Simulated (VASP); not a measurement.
# Cu in VASP: a series of runs

Aim: see how the results for Cu move with the level of theory and the settings. Levels: r2SCAN, PBE. Tasks: relaxation of the atoms, single point.

Everything below comes from runs of VASP 6.6.1. Logs are shortened: lines on timing, memory, paths and dates and some standing lists are left out, and cuts for length are marked.

**1. The cell of the first run**

The cell holds a slab with vacuum, 7 atoms: a = 2.556 Å, b = 2.556 Å, c = 25.845 Å, α = 90.00°, β = 90.00°, γ = 90.00°.

**2. Relaxation of the atoms, r2SCAN**

File POSCAR:

```
Cu
1.0
    2.5561910140      0.0000000000      0.0000000000
    0.0000000000      2.5561910140      0.0000000000
    0.0000000000      0.0000000000     25.8450000000
Cu
7
Selective dynamics
Direct
    0.5000000000      0.5000000000      0.2901915264  F F F
    0.0000000000      0.0000000000      0.3601276843  F F F
    0.5000000000      0.5000000000      0.4300638421  F F F
    0.0000000000      0.0000000000      0.5000000000  T T T
    0.5000000000      0.5000000000      0.5699361579  T T T
    0.0000000000      0.0000000000      0.6398723157  T T T
    0.5000000000      0.5000000000      0.7098084736  T T T
```

File INCAR.step1:

```
ALGO = Normal ; DIPOL = 0.5 0.5 0.500
EDIFF = 1E-4 ; ENCUT = 520
GGA = PE ; IDIPOL = 3
ISMEAR = -1 ; KPAR = 4
LASPH = T ; LCHARG = F
LDIPOL = T ; LREAL = F
LWAVE = T ; NELM = 100
PREC = Accurate ; SIGMA = 0.05
```

File INCAR.step2:

```
ALGO = Normal ; DIPOL = 0.5 0.5 0.500
EDIFF = 1E-7 ; EDIFFG = -0.02
ENCUT = 520 ; IBRION = 2
IDIPOL = 3 ; ISIF = 2
ISMEAR = -1 ; ISTART = 1
KPAR = 4 ; LASPH = T
LCHARG = F ; LDIPOL = T
LMIXTAU = T ; LREAL = F
LWAVE = F ; METAGGA = R2SCAN
NELM = 100 ; NSW = 60
PREC = Accurate ; SIGMA = 0.05
```

File KPOINTS:

```
k-points
0
Gamma
  10 10 1
```

Potentials or basis: VASP PAW PBE potentials, release 64 (Cu).

On the command line:

```sh
$ cat potpaw_PBE.64/Cu/POTCAR > POTCAR
$ cp INCAR.step1 INCAR
$ mpirun -np 4 vasp_std > vasp.out
$ cp INCAR.step2 INCAR
$ mpirun -np 4 vasp_std > vasp.out
```

OUTCAR:

```text
EDIFF = 1E-7
   EDIFFG = -0.02
   ENCUT = 520
   IBRION = 2
   ISIF = 2
   ISMEAR = -1
   ISTART = 1
   LASPH = T
   LREAL = F
   METAGGA = R2SCAN
   NELM = 100
   NSW = 60
   PREC = Accurate

 ion  position               nearest neighbor table
   1  0.500  0.500  0.290-   2 2.56   2 2.56   2 2.56   2 2.56
   2  0.000  0.000  0.360-   3 2.56   3 2.56   3 2.56   3 2.56   1 2.56   1 2.56   1 2.56   1 2.56

   3  0.500  0.500  0.430-   2 2.56   2 2.56   2 2.56   2 2.56   4 2.56   4 2.56   4 2.56   4 2.56

   4  0.000  0.000  0.500-   3 2.56   5 2.56   3 2.56   5 2.56   3 2.56   5 2.56   3 2.56   5 2.56

   5  0.500  0.500  0.570-   6 2.56   6 2.56   6 2.56   6 2.56   4 2.56   4 2.56   4 2.56   4 2.56

   6  0.000  0.000  0.640-   5 2.56   5 2.56   5 2.56   5 2.56   7 2.56   7 2.56   7 2.56   7 2.56

   7  0.500  0.500  0.710-   6 2.56   6 2.56   6 2.56   6 2.56

  LATTYP: Found a simple tetragonal cell.
 ALAT       =     2.5561910140
 C/A-ratio  =    10.1107467550

  Lattice vectors:

 A1 = (   2.5561910140,   0.0000000000,   0.0000000000)
 A2 = (   0.0000000000,   2.5561910140,   0.0000000000)
 A3 = (   0.0000000000,   0.0000000000,  25.8450000000)

Analysis of symmetry for initial positions (statically):
=====================================================================
 Subroutine PRICEL returns:
 Original cell was already a primitive cell.

 Routine SETGRP: Setting up the symmetry group for a
 simple tetragonal supercell.

 Subroutine GETGRP returns: Found 16 space group operations
 (whereof 16 operations were pure point group operations)
 out of a pool of 16 trial point group operations.

The static configuration has the point symmetry D_4h.

Analysis of symmetry for dynamics (positions and initial velocities):
=====================================================================
 Subroutine PRICEL returns:
 Original cell was already a primitive cell.

 Routine SETGRP: Setting up the symmetry group for a
 simple tetragonal supercell.

 Subroutine GETGRP returns: Found 16 space group operations
 (whereof 16 operations were pure point group operations)
 out of a pool of 16 trial point group operations.

The dynamic configuration has the point symmetry D_4h.

Analysis of constrained symmetry for selective dynamics:
=====================================================================
 Subroutine PRICEL returns:
 Original cell was already a primitive cell.

 Routine SETGRP: Setting up the symmetry group for a
 simple tetragonal supercell.

 Subroutine GETGRP returns: Found  8 space group operations
 (whereof  8 operations were pure point group operations)
 out of a pool of 16 trial point group operations.

The constrained configuration has the point symmetry C_4v.

 Subroutine INISYM returns: Found  8 space group operations
 (whereof  8 operations are pure point group operations),
 and found     1 'primitive' translations

----------------------------------------------------------------------------------------

                                     Primitive cell

  volume of cell :     168.8741

  direct lattice vectors                    reciprocal lattice vectors
     2.556191014  0.000000000  0.000000000     0.391207071  0.000000000  0.000000000
     0.000000000  2.556191014  0.000000000     0.000000000  0.391207071  0.000000000
     0.000000000  0.000000000 25.845000000     0.000000000  0.000000000  0.038692204

  length of vectors
     2.556191014  2.556191014 25.845000000     0.391207071  0.391207071  0.038692204

  position of ions in fractional coordinates (direct lattice)
     0.500000000  0.500000000  0.290191526
     0.000000000  0.000000000  0.360127684
     0.500000000  0.500000000  0.430063842
     0.000000000  0.000000000  0.500000000
     0.500000000  0.500000000  0.569936158
     0.000000000  0.000000000  0.639872316
     0.500000000  0.500000000  0.709808474

  ion indices of the primitive-cell ions
   primitive index   ion index
                 1           1
                 2           2
                 3           3
                 4           4
                 5           5
                 6           6
                 7           7

----------------------------------------------------------------------------------------

 KPOINTS: k-points

Automatic generation of k-mesh.
 Grid dimensions read from file:
 generate k-points for:   10   10    1

 Generating k-lattice:

  Cartesian coordinates                     Fractional coordinates (reciprocal lattice)
     0.039120707  0.000000000  0.000000000     0.100000000  0.000000000  0.000000000
     0.000000000  0.039120707  0.000000000     0.000000000  0.100000000  0.000000000
     0.000000000  0.000000000  0.038692204     0.000000000  0.000000000  1.000000000

  Length of vectors
     0.039120707  0.039120707  0.038692204

  Shift w.r.t. Gamma in fractional coordinates (k-lattice)
     0.000000000  0.000000000  0.000000000

 Subroutine IBZKPT returns following result:
 ===========================================

 Found     21 irreducible k-points:

 Following reciprocal coordinates:
            Coordinates               Weight
  0.000000  0.000000  0.000000      1.000000
  0.100000  0.000000  0.000000      4.000000
  0.200000  0.000000  0.000000      4.000000
  0.300000  0.000000  0.000000      4.000000
  0.400000  0.000000  0.000000      4.000000
  0.500000  0.000000  0.000000      2.000000
[... 13 lines left out ...]
  0.500000  0.400000  0.000000      4.000000
  0.500000  0.500000  0.000000      1.000000
   k-points           NKPTS =     21   k-points in BZ     NKDIM =     21   number of bands    NBANDS=     46
   number of dos      NEDOS =    301   number of ions     NIONS =      7
   total plane-waves  NPLWV =  76800
   dimension x,y,z NGX =    20 NGY =   20 NGZ =  192
   dimension x,y,z NGXF=    40 NGYF=   40 NGZF=  384
   ions per type =               7
   NGX,Y,Z   is equivalent  to a cutoff of  13.01, 13.01, 12.35 a.u.
   NGXF,Y,Z  is equivalent  to a cutoff of  26.01, 26.01, 24.70 a.u.
 SYSTEM =  unknown system
   PREC   = accura    normal or accurate (medium, high low for compatibility)
   ISTART =      1    job   : 0-new  1-cont  2-samecut
   ICHARG =      0    charge: 1-file 2-atom 10-const
   ISPIN  =      1    spin polarized calculation?
   LNONCOLLINEAR =      F non collinear calculations
   LSORBIT =      F    spin-orbit coupling
   LASPH  =      T    aspherical Exc in radial PAW
   ENCUT  =  520.0 eV  38.22 Ry    6.18 a.u.   4.75  4.75 48.05*2*pi/ulx,y,z
   NELM   =    100;   NELMIN=  2; NELMDL=  0     # of ELM steps
   EDIFF  = 0.1E-06   stopping-criterion for ELM
   LREAL  =      F    real-space projection
   EDIFFG = -.2E-01   stopping-criterion for IOM
   NSW    =     60    number of steps for IOM
   IBRION =      2    ionic relax: 0-MD 1-quasi-New 2-CG
   NFREE  =      1    steps in history (QN), initial steepest desc. (CG)
   ISIF   =      2    stress and relaxation
   ISYM   =      2    0-nonsym 1-usesym 2-fastsym
   POTIM  = 0.5000    time-step for ionic-motion
   TEBEG  =    0.0;   TEEND  =   0.0 temperature during run
   PSTRESS=    0.0 pullay stress
   NELECT =      77.0000    total number of electrons
   NUPDOWN=      -1.0000    fix difference up-down
   EMIN   =  10.00;   EMAX   =-10.00  energy-range for DOS
   EFERMI =   0.00;   METHOD = LEGACY
   ISMEAR =    -1;   SIGMA  =   0.05  broadening in eV -4-tet -1-fermi 0-gaus
   EFERMI_NEDOS =   21; number of points for ismear=-14 and -15
   IALGO  =     38    algorithm
   IMIX   =      4    mixing-type and parameters
     AMIX     =   0.40;   BMIX     =  1.00
     AMIX_MAG =   1.60;   BMIX_MAG =  1.00
  volume/ion in A,a.u.               =      24.12       162.80
  Fermi-wavevector in a.u.,A,eV,Ry     =   1.260039  2.381129 21.601950  1.587699
  Thomas-Fermi vector in A             =   2.393569
   LORBIT       =      0    0 simple, 1 ext, 2 COOP (PROOUT), +10 PAW based schemes
   METAGGA = R2SCAN    functional components
   LHFCALC =     F    Hartree Fock is set to
   AEXX    =    0.0000 exact exchange contribution
   IVDW    =     0    specifies the selected vdW correction
   LEPSILON=     F    determine dielectric tensor
   LRPA    =     F    only Hartree local field effects (RPA)
 conjugate gradient relaxation of ions
 non-spin polarized calculation
  energy-cutoff  :      520.00
  volume of cell :      168.87
 maximum number of plane-waves:      4571
 NGX is ok and might be reduce to    20

--------------------------------------- Ionic step        1  -------------------------------------------

 number of electron      76.9999875 magnetization

 Free energy of the ion-electron system (eV)
  ---------------------------------------------------
  ext. energy  EPLUGINS =         0.00000000
  ---------------------------------------------------
  free energy    TOTEN  =       -74.33497321 eV

  energy without entropy =      -74.31285059  energy(sigma->0) =      -74.32391190

------------------------ aborting loop because EDIFF is reached ----------------------------------------

  FORCE on cell =-STRESS in cart. coord.  units (eV):
  Direction    XX          YY          ZZ          XY          YZ          ZX
  --------------------------------------------------------------------------------------
  -------------------------------------------------------------------------------------
  Total       -3.7866204     -3.7866204     -2.5926979      0.0000000      0.0000000      0.0000000
  in kB      -35.9252010    -35.9252010    -24.5979748      0.0000000      0.0000000      0.0000000
  external PRESSURE =     -32.1494590 kB  Pullay stress =       0.0000000 kB
[... 104 lines left out ...]
  FREE ENERGIE OF THE ION-ELECTRON SYSTEM (eV)
  ---------------------------------------------------
  free  energy   TOTEN  =       -74.3469937704 eV

  energy  without entropy=      -74.3250598220  energy(sigma->0) =      -74.33602680

[... ionic steps 4 to 17 ...]

--------------------------------------- Ionic step       18  -------------------------------------------

 number of electron      76.9999862 magnetization

------------------------ aborting loop because EDIFF is reached ----------------------------------------

 vacuum level on the upper side and lower side of the slab       (xc-potential included)         0.008         0.028

  FORCE on cell =-STRESS in cart. coord.  units (eV):
  Direction    XX          YY          ZZ          XY          YZ          ZX
  --------------------------------------------------------------------------------------
  -------------------------------------------------------------------------------------
  Total       -2.6456157     -2.6456157     -1.1080006      0.0000000     -0.0000000      0.0000000
  in kB      -25.1000272    -25.1000272    -10.5120508      0.0000000     -0.0000000      0.0000000
  external PRESSURE =     -20.2373684 kB  Pullay stress =       0.0000000 kB
[... 65 lines left out ...]
  FREE ENERGIE OF THE ION-ELECTRON SYSTEM (eV)
  ---------------------------------------------------
  free  energy   TOTEN  =       -74.3636671120 eV

  energy  without entropy=      -74.3434987919  energy(sigma->0) =      -74.35358295

 dipolmoment           0.000000      0.000000      0.000841 electrons x Angstroem

--------------------------------------- Ionic step       20  -------------------------------------------

 number of electron      76.9999865 magnetization

 dipolmoment           0.000000      0.000000     -0.000724 electrons x Angstroem

 Free energy of the ion-electron system (eV)
  ---------------------------------------------------
  ext. energy  EPLUGINS =         0.00000000
  ---------------------------------------------------
  free energy    TOTEN  =       -74.36372751 eV

  energy without entropy =      -74.34356501  energy(sigma->0) =      -74.35364626

 E-fermi :   1.2947     XC(G=0):  -7.3391

 val. band max:        1.2922537139   @ k =   0.5000   0.0000   0.0000
 cond. band min:       1.3177613644   @ k =   0.5000   0.1000   0.0000
 fundamental gap:      0.0255076505
 Fermi energy:         1.2947094742

 k-point     1 :       0.0000    0.0000    0.0000
  band No.  band energies     occupation
      1      -8.1987      2.00000
      2      -7.5019      2.00000
      3      -6.4463      2.00000
      4      -5.1403      2.00000
      5      -4.0653      2.00000
      6      -3.7196      2.00000
[... 1054 lines left out ...]
  FREE ENERGIE OF THE ION-ELECTRON SYSTEM (eV)
  ---------------------------------------------------
  free  energy   TOTEN  =       -74.3637275057 eV

  energy  without entropy=      -74.3435650134  energy(sigma->0) =      -74.35364626

 reached required accuracy - stopping structural energy minimisation

 vacuum level on the upper side and lower side of the slab         5.894         5.916
```

Wall time 70 min (4 MPI ranks of Intel Xeon Platinum 8488C (Sapphire Rapids), shared host); peak memory 0.37 GiB.

What came out:

```
Free energy               : -74.3637 eV
Energy gained by relaxing : 4.1 meV/atom
Ionic steps               : 20
Band gap on the k mesh    : zero (an odd number of electrons rules out a gap without spin polarisation)
```

Step by step:
| step | energy change (eV) | largest force on free atoms (eV/Å) | pressure (GPa) |
| --- | --- | --- | --- |
| 1 | 0.0000 | 0.3611 | -3.21 |
| 2 | -0.0077 | 0.2938 | -3.12 |
| 3 | -0.0120 | 0.2659 | -2.85 |
| 4 | -0.0132 | 0.1432 | -2.95 |
| 5 | -0.0153 | 0.1176 | -2.89 |
| 6 | -0.0170 | 0.0730 | -2.80 |
| 7 | -0.0161 | 0.2553 | -2.60 |
| 8 | -0.0174 | 0.1226 | -2.74 |
| 9 | -0.0193 | 0.0865 | -2.67 |
| 10 | -0.0200 | 0.0670 | -2.63 |
| 11 | -0.0205 | 0.1202 | -2.55 |
| 12 | -0.0222 | 0.1101 | -2.49 |
| 13 | -0.0253 | 0.1014 | -2.33 |
| 14 | -0.0261 | 0.1407 | -2.25 |
| 15 | -0.0274 | 0.1089 | -2.19 |
| 16 | -0.0285 | 0.0537 | -2.05 |
| 17 | -0.0285 | 0.0489 | -2.04 |
| 18 | -0.0286 | 0.0447 | -2.02 |
| 19 | -0.0287 | 0.0274 | -2.03 |
| 20 | -0.0288 | 0.0091 | -2.03 |

Final structure:
```
CELL_PARAMETERS angstrom
2.55619 0.00000 0.00000
0.00000 2.55619 0.00000
0.00000 0.00000 25.84500
ATOMIC_POSITIONS crystal
Cu 0.50000 0.50000 0.29019
Cu 0.00000 0.00000 0.36013
Cu 0.50000 0.50000 0.43006
Cu 0.00000 0.00000 0.49859
Cu 0.50000 0.50000 0.56714
Cu 0.00000 0.00000 0.63573
Cu 0.50000 0.50000 0.70190
```

Caveat: the PAW data sets were made with another functional, which shifts forces and pressure a little.

**3. Single point, PBE**

File INCAR:

```
SYSTEM = Cu
PREC     = Accurate       ! precision mode
ENCUT    = 520            ! plane-wave cutoff, eV
EDIFF    = 1E-6           ! SCF threshold, eV
ISMEAR   = -1             ! smearing method
SIGMA    = 0.05           ! smearing width, eV
LREAL    = .False.        ! projectors in reciprocal space
LASPH    = .True.         ! aspherical terms in the spheres
NELM     = 120            ! most SCF steps
ALGO     = Normal         ! electronic algorithm
ISIF     = 2              ! what is computed and relaxed
LWAVE    = .False.        ! write WAVECAR
LCHARG   = .False.        ! write CHGCAR
GGA      = PE             ! functional
NBANDS   = 48             ! bands
GGA_COMPAT= .False.      
NELMDL   = -8
```

File KPOINTS:

```
regular mesh
0
Gamma
  10 10 1
  0 0 0
```

File POSCAR:

```
Cu
1.0
    2.5561910140      0.0000000000      0.0000000000
    0.0000000000      2.5561910140      0.0000000000
    0.0000000000      0.0000000000     25.8450000000
Cu
7
Direct
    0.5000000000      0.5000000000      0.2901915264
    0.0000000000      0.0000000000      0.3601276843
    0.5000000000      0.5000000000      0.4300638421
    0.0000000000      0.0000000000      0.5000000000
    0.5000000000      0.5000000000      0.5699361579
    0.0000000000      0.0000000000      0.6398723157
    0.5000000000      0.5000000000      0.7098084736
```

Potentials or basis: VASP PAW PBE potentials, release 64 (Cu).

On the command line:

```sh
$ cat potpaw_PBE.64/Cu/POTCAR > POTCAR
$ mpirun -np 1 vasp_std > vasp.out
```

Run time: 8 min. Hardware: 1 thread of Intel Xeon 8481C, shared host; peak memory 0.33 GiB.

Results (log left out):

| Quantity | Value |
| --- | --- |
| Free energy | -24.9055 eV |
| Largest force | 0.212 eV/Å |
| Band gap on the k mesh | zero (an odd number of electrons rules out a gap without spin polarisation) |

Forces on the atoms (eV/Å):
```
Cu   0.000  0.000  0.108
Cu   0.000  0.000 -0.212
Cu   0.000  0.000  0.004
Cu   0.000  0.000  0.000
Cu   0.000  0.000 -0.004
Cu   0.000  0.000  0.212
Cu   0.000  0.000 -0.108
```

Levels at points of the mesh, in eV from the Fermi level:
```
           k point  band 35  band 36  band 37  band 38  band 39  band 40  band 41  band 42  band 43  band 44
(0.00, 0.00, 0.00)    -1.52    -1.52    -1.44    -1.44    -1.43    -1.43    -1.04     0.41     1.31     4.29
(0.50, 0.00, 0.00)    -1.51    -0.64    -0.52    -0.32    -0.24    -0.21     0.02     0.02     3.23     3.39
(0.50, 0.50, 0.00)    -1.07     2.01     2.01     3.07     3.07     4.50     4.50     6.17     6.17     7.27
```

Caveat: there is no dipole correction, which matters where the two faces differ.

The gap in the log of VASP goes by the Fermi energy; the results here count the filled bands.